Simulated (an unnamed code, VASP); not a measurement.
MoS2 in VASP and in the unnamed code

Contents of INCAR:

```
PREC = Accurate
ENCUT = 520
EDIFF = 1E-6
ISMEAR = -1
SIGMA = 0.02
LREAL = False
LASPH = True
NELM = 60
ALGO = Normal
ISIF = 2
LWAVE = False
LCHARG = True
GGA = PE
LELF = True
LVHAR = True
NBANDS = 20
```

Contents of KPOINTS:

```
Automatic mesh
0
Gamma
  10 10 10
```

File POSCAR:

```
MoS2
1.0
    1.6116513780      0.9582701948      6.1939395993
   -1.5635300913      0.8749216812      6.1939395993
   -0.0481212867     -1.8331918760      6.1939395993
Mo S
1 2
Direct
   -0.0030666968      0.0034749028     -0.0004465888
    0.4187825203      0.4149573753      0.4172091260
    0.2509508432      0.2482343886      0.2499041295
```

Input for the unnamed code:

```yaml
crystal:
  lattice:
    - [1.611651378, 0.9582701948, 6.1939395993]
    - [-1.5635300913, 0.8749216812, 6.1939395993]
    - [-0.0481212867, -1.833191876, 6.1939395993]
  atoms:
    - { symbol: Mo, position: [-0.0030666968, 0.0034749028, -0.0004465888] }
    - { symbol: S, position: [0.4187825203, 0.4149573753, 0.417209126] }
    - { symbol: S, position: [0.2509508432, 0.2482343886, 0.2499041295] }
kpoints:
  mp_grid: { grid: [10, 10, 10] }
  band_path:
    path:
      - [0.0, 0.0, 0.0]
      - [-0.5, -0.5, -0.5]
      - [-0.5, -0.1812659207, -0.8187340793]
      - [-0.1812659207, 0.1812659207, -0.5]
      - [0.0, 0.0, -0.5]
      - [0.0, 0.3406329604, -0.3406329604]
      - [-0.3406329604, 0.0, -0.6593670396]
      - [-0.5, 0.0, -0.5]
      - [0.0, 0.1703164802, -0.1703164802]
      - [-0.1631393286, 0.1631393286, -0.5]
    npoints: 1
hamiltonian:
  xc: pbe
scf:
  occupations: { method: fermi_dirac, width: 0.02 }
  n_extra_bands: 4
output:
  forces: true
  stress: true
  eigenvalues: true
```

Change from the starting cell: shear_xy strain +5.2%.

Alike in both runs: task single point; functional PBE; k mesh 10 × 10 × 10; occupations fermi-dirac, width 0.02 eV; no spin polarisation.

```csv
,VASP,unnamed code
version,VASP 6.6.1,unnamed code
potentials or method,"VASP PAW PBE potentials, release 64 (Mo_sv, S)","plane waves, PAW"
plane-wave cutoff (eV),520,420
valence electrons in the cell,26,26
```

The unnamed code gave:

```
gap on the k mesh at the Fermi level (eV)                     : 0.97
pressure (GPa)                                                : 2.6
traceless stress, the component that is largest in VASP (GPa) : -4.25
rms of the force components (eV/Å)                            : 0.052
```

Task: Which values does VASP return?

Result: gap on the k mesh at the Fermi level (eV): 0.99; pressure (GPa): 2.5; traceless stress, the component that is largest in VASP (GPa): -4.25; rms of the force components (eV/Å): 0.045.

Atom by atom the forces differ by 0.006 eV/Å (rms over components). The functional is the same, so the differences come from potentials, cutoffs and numerics.
